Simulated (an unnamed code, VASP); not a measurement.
## One calculation of LiTaO2, two programs

Contents of INCAR:

```
PREC = Accurate
ENCUT = 750
EDIFF = 1E-6
ISMEAR = 0
SIGMA = 0.1
LREAL = F
LASPH = T
NELM = 120
ALGO = Normal
ISIF = 2
LWAVE = F
LCHARG = F
GGA = PE
NBANDS = 36
GGA_COMPAT = F
```

The input KPOINTS:

```
Automatic mesh
0
Gamma
  6 6 2
```

File POSCAR:

```
LiTaO2
1.0
    3.1465189900      0.0000000000      0.0000000000
    0.0000000000      3.1465189900      0.0000000000
    0.0000000000      0.0000000000      8.4896697400
Li Ta O
2 2 4
Direct
    0.5000000000      0.5000000000      0.5000000000
    0.0000000000      0.0000000000      0.5000000000
    0.5000000000      0.0000000000      0.8159209500
    0.0000000000      0.5000000000      0.1840790500
    0.5000000000      0.0000000000      0.5953276800
    0.0000000000      0.5000000000      0.4046723200
    0.0000000000      0.5000000000      0.8249592800
    0.5000000000      0.0000000000      0.1750407200
```

Input for the unnamed code:

```yaml
crystal:
  lattice:
    - [3.14651899, 0.0, 0.0]
    - [0.0, 3.14651899, 0.0]
    - [0.0, 0.0, 8.48966974]
  atoms:
    - { symbol: Li, position: [0.5, 0.5, 0.5] }
    - { symbol: Li, position: [0.0, 0.0, 0.5] }
    - { symbol: Ta, position: [0.5, 0.0, 0.81592095] }
    - { symbol: Ta, position: [0.0, 0.5, 0.18407905] }
    - { symbol: O, position: [0.5, 0.0, 0.59532768] }
    - { symbol: O, position: [0.0, 0.5, 0.40467232] }
    - { symbol: O, position: [0.0, 0.5, 0.82495928] }
    - { symbol: O, position: [0.5, 0.0, 0.17504072] }
basis:
  ecutwfc: 420
kpoints:
  mp_grid: { grid: [6, 6, 2] }
hamiltonian:
  xc: pbe
scf:
  occupations: { method: gaussian, width: 0.1 }
  lower_state_search: "off"
output:
  forces: true
  stress: true
  eigenvalues: true
```

Change from the starting cell: species swapped into the LiBiO2 type (P4/nmm, No. 129).

Alike in both runs: task single point; functional PBE; k mesh 6 × 6 × 2; occupations gaussian, width 0.1 eV; no spin polarisation.

```csv
,VASP,unnamed code
version,VASP 6.6.1,unnamed code
potentials or method,"VASP PAW PBE potentials, release 64 (Li_sv, Ta_pv, O), cutoff 750 eV","scalar-relativistic, plane waves, PAW"
valence electrons in the cell,52,56
```

```tsv
	VASP	unnamed code	unnamed code less VASP
gap on the k mesh at the Fermi level (eV)	none	none	-
pressure (GPa)	4.1	3.5	-0.61
traceless stress, the component that is largest in VASP (GPa)	5.81	5.46	-0.349
rms of the force components (eV/Å)	1.130	1.102	-0.0282
```

Atom by atom the forces differ by 0.046 eV/Å (rms over components). A gap of «none» marks a metal or a gap that the smearing closes. VASP's potentials hold 52 valence electrons a cell and the unnamed code's 56, so a difference there can come from the potentials and not from the codes.

The k mesh is coarse, so the values compare programs but aren't converged. Spin-orbit coupling is off throughout.

Cost of the runs:

- unnamed code: 5.7 s of wall time on 1 thread of an Intel Xeon Platinum 8259CL (Skylake/Cascade Lake), started by `dft run input.yaml --threads 1 --pin off --max-ram 2560MiB --backend cpu --events-out ev --progress --plain --runs-dir out`.

Each run was timed once on a shared host, so it is rough. A time includes anything else that the run computed. The unnamed code was a development build.
